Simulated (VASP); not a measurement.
# CmAs (Fm-3m) in VASP: a series of runs

CmAs is run at these levels: PBE; tasks: single point.

Program: VASP 6.6.1. These are calculated values, not measurements. Logs are shortened: lines on timing, memory, paths and dates and some standing lists are left out, and cuts for length are marked.

## 1. The cell of the first run

The structure is cubic, space group Fm-3m (No. 225). The conventional cell has a = 5.901 Å, b = 5.901 Å, c = 5.901 Å, α = 90.00°, β = 90.00°, γ = 90.00°. Cm (site symmetry m-3m) has 6 As at 2.95 Å within 3.9 Å. As (site symmetry m-3m) has 6 Cm at 2.95 Å within 3.9 Å.

## 2. Single point, PBE, collinear spin

INCAR

```
PREC     = Accurate       # precision mode
ENCUT    = 520            # plane-wave cutoff, eV
EDIFF    = 1E-6           # SCF threshold, eV
ISMEAR   = 0              # smearing method
SIGMA    = 0.05           # smearing width, eV
LREAL    = F              # projectors in reciprocal space
LASPH    = T              # aspherical terms in the spheres
NELM     = 150            # most SCF steps
ALGO     = Normal         # electronic algorithm
ISIF     = 2              # what is computed and relaxed
LWAVE    = F              # write WAVECAR
LCHARG   = T              # write CHGCAR
ISPIN    = 2              # spin polarisation
MAGMOM   = 7 0            # initial moments
LORBIT   = 11             # projections on sites
LMAXMIX  = 6              # l up to which the mixer works
GGA      = PE             # functional
LELF     = T              # ELF
LVHAR    = T            
NBANDS   = 22             # bands
```

KPOINTS

```
Automatic mesh
0
Gamma
  6 6 6
```

POSCAR

```
CmAs
1.0
    0.0000000000      2.9505000000      2.9505000000
    2.9505000000      0.0000000000      2.9505000000
    2.9505000000      2.9505000000      0.0000000000
Cm As
1 1
Direct
    0.5000000000      0.5000000000      0.5000000000
    0.0000000000      0.0000000000      0.0000000000
```

Potentials or basis: VASP PAW PBE potentials, release 64 (Cm, As).

On the command line:

```sh
cat potpaw_PBE.64/Cm/POTCAR potpaw_PBE.64/As/POTCAR > POTCAR
mpirun -np 1 vasp_std > vasp.out
```

OUTCAR:

```text
PREC = Accurate
   ENCUT = 520
   EDIFF = 1E-6
   ISMEAR = 0
   LREAL = F
   LASPH = T
   NELM = 150
   ISIF = 2
   ISPIN = 2
   LORBIT = 11
   GGA = PE

 ion  position               nearest neighbor table
   1  0.500  0.500  0.500-   2 2.95   2 2.95   2 2.95   2 2.95   2 2.95   2 2.95
   2  0.000  0.000  0.000-   1 2.95   1 2.95   1 2.95   1 2.95   1 2.95   1 2.95

  LATTYP: Found a face centered cubic cell.
 ALAT       =     5.9010000000

  Lattice vectors:

 A1 = (   0.0000000000,   2.9505000000,   2.9505000000)
 A2 = (   2.9505000000,   0.0000000000,   2.9505000000)
 A3 = (   2.9505000000,   2.9505000000,   0.0000000000)

Analysis of symmetry for initial positions (statically):
=====================================================================
 Subroutine PRICEL returns:
 Original cell was already a primitive cell.

 Routine SETGRP: Setting up the symmetry group for a
 face centered cubic supercell.

 Subroutine GETGRP returns: Found 48 space group operations
 (whereof 48 operations were pure point group operations)
 out of a pool of 48 trial point group operations.

The static configuration has the point symmetry O_h .

Analysis of symmetry for dynamics (positions and initial velocities):
=====================================================================
 Subroutine PRICEL returns:
 Original cell was already a primitive cell.

 Routine SETGRP: Setting up the symmetry group for a
 face centered cubic supercell.

 Subroutine GETGRP returns: Found 48 space group operations
 (whereof 48 operations were pure point group operations)
 out of a pool of 48 trial point group operations.

The dynamic configuration has the point symmetry O_h .

Analysis of structural, dynamic, and magnetic symmetry:
=====================================================================
 Subroutine PRICEL returns:
 Original cell was already a primitive cell.

 Routine SETGRP: Setting up the symmetry group for a
 face centered cubic supercell.

 Subroutine GETGRP returns: Found 48 space group operations
 (whereof 48 operations were pure point group operations)
 out of a pool of 48 trial point group operations.

The overall configuration has the point symmetry O_h .

 Subroutine INISYM returns: Found 48 space group operations
 (whereof 48 operations are pure point group operations),
 and found     1 'primitive' translations

----------------------------------------------------------------------------------------

[... 105 lines left out ...]
  Fermi-wavevector in a.u.,A,eV,Ry     =   1.252406  2.366704 21.341023  1.568521
  Thomas-Fermi vector in A             =   2.386308
   LORBIT       =     11    0 simple, 1 ext, 2 COOP (PROOUT), +10 PAW based schemes
   GGA     = PE    functional components
   LHFCALC =     F    Hartree Fock is set to
   AEXX    =    0.0000 exact exchange contribution
   IVDW    =     0    specifies the selected vdW correction
   LEPSILON=     F    determine dielectric tensor
   LRPA    =     F    only Hartree local field effects (RPA)
 spin polarized calculation
 Gauss-broadening in eV      SIGMA  =   0.05
  energy-cutoff  :      520.00
  volume of cell :       51.37
 maximum number of plane-waves:      1411
   NGX = 15   NGY = 15   NGZ = 15

 number of electron      23.0000001 magnetization       6.9717877

 Free energy of the ion-electron system (eV)
  ---------------------------------------------------
  ext. energy  EPLUGINS =         0.00000000
  ---------------------------------------------------
  free energy    TOTEN  =       -25.05896302 eV

  energy without entropy =      -25.05776829  energy(sigma->0) =      -25.05836566

 E-fermi :   7.5178     XC(G=0): -10.5348

 val. band max:        7.5111412575   @ k =   0.5000   0.5000   0.0000
 cond. band min:       7.5216865522   @ k =   0.1667   0.1667   0.0000
 fundamental gap:      0.0105452947
 Fermi energy:         7.5178236105

 spin component 1

 k-point     1 :       0.0000    0.0000    0.0000
  band No.  band energies     occupation
      1     -44.3649      1.00000
      2     -14.0842      1.00000
      3     -14.0842      1.00000
      4     -14.0842      1.00000
      5      -3.6965      1.00000
      6       4.4302      1.00000
[... 389 lines left out ...]
     21      14.6271      0.00000
     22      17.2411      0.00000
 Fermi energy:         7.5178236105

 spin component 2

 k-point     1 :       0.0000    0.0000    0.0000
  band No.  band energies     occupation
      1     -40.6561      1.00000
      2     -11.3721      1.00000
      3     -11.3721      1.00000
      4     -11.3721      1.00000
      5      -3.6321      1.00000
      6       6.7339      1.00000
[... 389 lines left out ...]
     21      15.5772      0.00000
     22      18.0250      0.00000

------------------------ aborting loop because EDIFF is reached ----------------------------------------

  FORCE on cell =-STRESS in cart. coord.  units (eV):
  Direction    XX          YY          ZZ          XY          YZ          ZX
  --------------------------------------------------------------------------------------
  -------------------------------------------------------------------------------------
  Total        0.1605512      0.1605512      0.1605512      0.0000000      0.0000000     -0.0000000
  in kB        5.0073427      5.0073427      5.0073427      0.0000000      0.0000000     -0.0000000
  external PRESSURE =       5.0073427 kB  Pullay stress =       0.0000000 kB

 VOLUME and BASIS-vectors are now :
 -----------------------------------------------------------------------------
  energy-cutoff  :      520.00
  volume of cell :       51.37
      direct lattice vectors                 reciprocal lattice vectors
     0.000000000  2.950500000  2.950500000    -0.169462803  0.169462803  0.169462803
     2.950500000  0.000000000  2.950500000     0.169462803 -0.169462803  0.169462803
     2.950500000  2.950500000  0.000000000     0.169462803  0.169462803 -0.169462803

 POSITION                                       TOTAL-FORCE (eV/Angst)
 -----------------------------------------------------------------------------------
      2.95050      2.95050      2.95050         0.000000     -0.000000      0.000000
      0.00000      0.00000      0.00000        -0.000000      0.000000     -0.000000
 -----------------------------------------------------------------------------------
    total drift:                               -0.000000     -0.000000      0.000000

  FREE ENERGIE OF THE ION-ELECTRON SYSTEM (eV)
  ---------------------------------------------------
  free  energy   TOTEN  =       -25.0589630178 eV

  energy  without entropy=      -25.0577682932  energy(sigma->0) =      -25.05836566

 total charge

# of ion       s       p       d       f       tot
--------------------------------------------------
    1        2.153   6.262   0.737   6.985  16.137
    2        1.208   1.640   0.019   0.000   2.867
--------------------------------------------------
tot          3.362   7.901   0.755   6.985  19.003

 magnetization (x)

# of ion       s       p       d       f       tot
--------------------------------------------------
    1        0.019  -0.104   0.166   6.657   6.738
    2       -0.011  -0.087   0.009   0.000  -0.089
--------------------------------------------------
tot          0.009  -0.191   0.175   6.657   6.649
```

stdout:

```text
POSCAR found type information on POSCAR CmAs
 POSCAR found :  2 types and       2 ions
 scaLAPACK will be used
 LDA part: xc-table for (Slater+PW92), standard interpolation
 POSCAR, INCAR and KPOINTS ok, starting setup
 FFT: planning ... GRIDC
 FFT: planning ... GRID_SOFT
 FFT: planning ... GRID
 WAVECAR not read
 entering main loop
```

Run time: 46 s. Hardware: 1 thread of Intel Xeon Platinum 8559C (Emerald Rapids), shared host; peak memory 0.23 GiB.

Results:

```
Free energy                                           : -25.0590 eV
Pressure                                              : 0.5 GPa
Band gap on the k mesh                                : zero (filled and empty bands overlap)
Net moment                                            : 6.97 μB per cell
Site moments                                          : Cm +6.74; As -0.09 μB
Valence electrons inside the program's atomic spheres : Cm 16.14; As 2.87
```

Caveat: the magnetic or orbital state may not be the lowest; spin-orbit coupling is left out, which moves the levels of the heavy elements.

## 3. Single point, PBE, collinear spin

INCAR

```
SYSTEM = CmAs
PREC = Accurate
ENCUT = 520
EDIFF = 1E-6
ISMEAR = 0
SIGMA = 0.05
LREAL = .FALSE.
LASPH = .TRUE.
NELM = 150
ALGO = Fast
ISIF = 2
LWAVE = .FALSE.
LCHARG = .FALSE.
ISPIN = 2
MAGMOM = 1 0
LORBIT = 11
NUPDOWN = 1.0
LMAXMIX = 6
GGA = PE
NBANDS = 22
```

KPOINTS

```
regular mesh
0
G
  6 6 6
  0 0 0
```

POSCAR is that of step 2.

Potentials or basis: VASP PAW PBE potentials, release 64 (Cm, As).

On the command line:

```sh
cat potpaw_PBE.64/Cm/POTCAR potpaw_PBE.64/As/POTCAR > POTCAR
mpirun -np 1 vasp_std > vasp.out
```

Wall time 60 s (1 thread of Intel Xeon Platinum 8559C (Emerald Rapids), shared host); peak memory 0.23 GiB.

The run converged. Its results:

```yaml
Free_energy: -21.2681 eV
Pressure: -1.5 GPa
Net_moment: 1.00 μB per cell
Site_moments: Cm +0.96; As -0.05 μB
Valence_electrons_inside_the_program's_atomic_spheres: Cm 16.21; As 2.85
```

Caveat: the magnetic or orbital state may not be the lowest; spin-orbit coupling is left out, which moves the levels of the heavy elements; the total moment is fixed, so each spin has its own Fermi level and the state may be an excited one.
